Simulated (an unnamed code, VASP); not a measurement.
## CoSi: VASP beside the unnamed code

```
CELL_PARAMETERS angstrom
4.29372 0.00000 0.00000
0.00000 4.29372 0.00000
0.00000 0.00000 4.29372
ATOMIC_POSITIONS crystal
Co 0.14760 0.14760 0.14760
Co 0.35240 0.85240 0.64760
Co 0.64760 0.35240 0.85240
Co 0.85240 0.64760 0.35240
Si 0.84422 0.84422 0.84422
Si 0.65578 0.15578 0.34422
Si 0.34422 0.65578 0.15578
Si 0.15578 0.34422 0.65578
```

Alike in both runs: functional PBE; k mesh 8 × 8 × 8; occupations gaussian, width 0.1 eV; no spin polarisation.

The unnamed code relaxed the structure, and its values are those at the end. VASP's run is a single point on that final structure, the one shown.

|  | VASP | unnamed code |
| --- | --- | --- |
| version | VASP 6.6.1 | unnamed code |
| potentials or method | VASP PAW PBE potentials, release 64 (Co, Si) | scalar-relativistic, plane waves, PAW |
| plane-wave cutoff (eV) | 520 | 420 |
| valence electrons in the cell | 52 | 84 |

The unnamed code gave:

```
gap on the k mesh at the Fermi level (eV) : none
pressure (GPa)                            : 25.8
```

Task: What did VASP give for the same quantities?

Result: gap on the k mesh at the Fermi level (eV): none; pressure (GPa): 25.7.

A gap of «none» marks a metal or a gap that the smearing closes. VASP's potentials hold 52 valence electrons a cell and the unnamed code's 84, so a difference there can come from the potentials and not from the codes. The unnamed code's warnings: stress scf threshold loose.

Run times:

|  | VASP | unnamed code |
| --- | --- | --- |
| wall time | not given | 30 s |
| run on | 1 core | 2 threads |
| processor | AMD EPYC 9R45 (Zen 5) | Intel Xeon Platinum 8259CL (Skylake/Cascade Lake) |
| launch command | `mpirun -np 1 vasp_std > vasp.out` | `dft run input.yaml --threads 2 --pin off --max-ram 5120MiB --backend cpu --events-out ev --progress --plain --runs-dir out` |

Each run was timed once on a shared host, so it is rough. The unnamed code's time covers its whole relaxation, of 3 steps. The unnamed code was a development build.
